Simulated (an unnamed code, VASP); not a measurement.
## Two plane-wave programs on Rb2Ir

The input INCAR:

```
SYSTEM = Rb2Ir
PREC = Accurate
ENCUT = 560
EDIFF = 1E-7
ISMEAR = 0
SIGMA = 0.1
LREAL = .FALSE.
LASPH = .TRUE.
NELM = 120
ALGO = Normal
ISIF = 3
LWAVE = .FALSE.
LCHARG = .FALSE.
GGA = PE
IBRION = 2
NSW = 90
EDIFFG = -0.04
GGA_COMPAT = .FALSE.
NELMIN = 4
```

The input KPOINTS:

```
Automatic mesh
0
G
  4 4 4
  0 0 0
```

The input POSCAR:

```
Rb2Ir
1.0
    0.0000000000      3.6022127204      3.6022127204
    3.6022127204      0.0000000000      3.6022127204
    3.6022127204      3.6022127204      0.0000000000
Rb Ir
2 1
Direct
    0.2500000000      0.2500000000      0.2500000000
    0.7500000000      0.7500000000      0.7500000000
    0.0000000000      0.0000000000      0.0000000000
```

Input for the unnamed code:

```yaml
crystal:
  lattice:
    - [0.0, 3.6022127204, 3.6022127204]
    - [3.6022127204, 0.0, 3.6022127204]
    - [3.6022127204, 3.6022127204, 0.0]
  atoms:
    - { symbol: Rb, position: [0.25, 0.25, 0.25] }
    - { symbol: Rb, position: [0.75, 0.75, 0.75] }
    - { symbol: Ir, position: [0.0, 0.0, 0.0] }
basis:
  ecutwfc: 420
kpoints:
  mp_grid: { grid: [4, 4, 4] }
hamiltonian:
  xc: pbe
scf:
  occupations: { method: gaussian, width: 0.1 }
  lower_state_search: "off"
output:
  forces: true
  stress: true
  eigenvalues: true
relax:
  adjacent_minimum: "off"
  f_tol: 0.04
  max_steps: 70
  cell: { stress_tol: 0.4 }
```

Alike in both runs: task relaxation of cell and atoms; functional PBE; k mesh 4 × 4 × 4; occupations gaussian, width 0.1 eV; no spin polarisation.

|  | VASP | unnamed code |
| --- | --- | --- |
| version | VASP 6.6.1 | unnamed code |
| potentials or method | VASP PAW PBE potentials, release 64 (Rb_sv, Ir_sv_GW), cutoff 560 eV | scalar-relativistic, plane waves, PAW |
| valence electrons in the cell | 35 | 35 |

|  | VASP | unnamed code | unnamed code less VASP |
| --- | --- | --- | --- |
| gap on the k mesh at the Fermi level, each at its own relaxed structure (eV) | none | none | - |
| relaxed volume (Å³/atom) | 42.79 | 42.39 | -0.400 |
| relaxed length of the cell vector where the two differ most in proportion (Å) | 5.662 | 5.645 | -0.0177 |

A gap of «none» marks a metal or a gap that the smearing closes.

The k mesh is coarse, so the values compare programs but aren't converged. Neither program's run includes spin-orbit coupling. Noted on VASP's run: the volume moved by over 15 %.

How long it took:

|  | unnamed code | VASP |
| --- | --- | --- |
| wall time | 7.8 s | not given |
| run on | 1 thread | 1 core |
| processor | Arm Neoverse V1 | AMD EPYC 9R45 (Zen 5) |
| launch command | `dft run input.yaml --threads 1 --pin off --max-ram 2560MiB --backend cpu --events-out ev --progress --plain --runs-dir out` | `mpirun -np 1 vasp_std > vasp.out` |

Each time is that of a single run on a host shared with other jobs, which can slow it. The unnamed code's time covers its whole relaxation, of 5 steps. The unnamed code was a development build. These times show the scale of the cost.
